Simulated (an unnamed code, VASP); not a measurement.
## One calculation of PbS, two programs

```xyz
2
Lattice="0.0000 2.9947 2.9650 2.9947 0.0000 2.9650 2.9947 2.9947 0.0000" Properties=species:S:1:pos:R:3 pbc="T T T"
Pb    0.0000    0.0000    0.0000
S     2.9947    2.9947    2.9650
```

Change from the starting cell: equal xx and yy strain of +1 %, crystal datasets.

Alike in both runs: task electric field gradients; functional LDA; k mesh 7 × 7 × 7; occupations fermi-dirac, width 0.01 eV; no spin polarisation.

```csv
,VASP,unnamed code
version,VASP 6.6.1,unnamed code
potentials or method,"VASP PAW LDA potentials, release 64 (Pb_d, S), cutoff 400 eV","all-electron PAW with datasets made for the crystal, scalar-relativistic"
```

|  | VASP | unnamed code | unnamed code less VASP |
| --- | --- | --- | --- |
| gap on the k mesh at the Fermi level (eV) | 0.89 | 0.90 | +0.007 |
| pressure (GPa) | -3.6 | -3.6 | -0.03 |
| traceless stress, the component that is largest in VASP (GPa) | 0.73 | 0.72 | -0.006 |
| size of Vzz on the site where it differs most (V/Å²) | 29.0 | 31.7 | +2.65 |

LDA's correlation is that of Perdew and Zunger in VASP and of Perdew and Wang (1992) in the unnamed code. The unnamed code ran all-electron here, and VASP with PAW potentials.

Neither program's run includes spin-orbit coupling.

Cost of the runs:

- unnamed code: 3.4 s of wall time on 1 thread of an Intel Xeon 6975P-C (Granite Rapids), started by `dft run input.yaml --threads 1 --pin off --max-ram 3072MiB --backend cpu --events-out ev --progress --plain --runs-dir out`.

Each run was timed once on a shared host, so it is rough. A run may also have computed things that aren't shown. The unnamed code was a development build. These times show the scale of the cost.
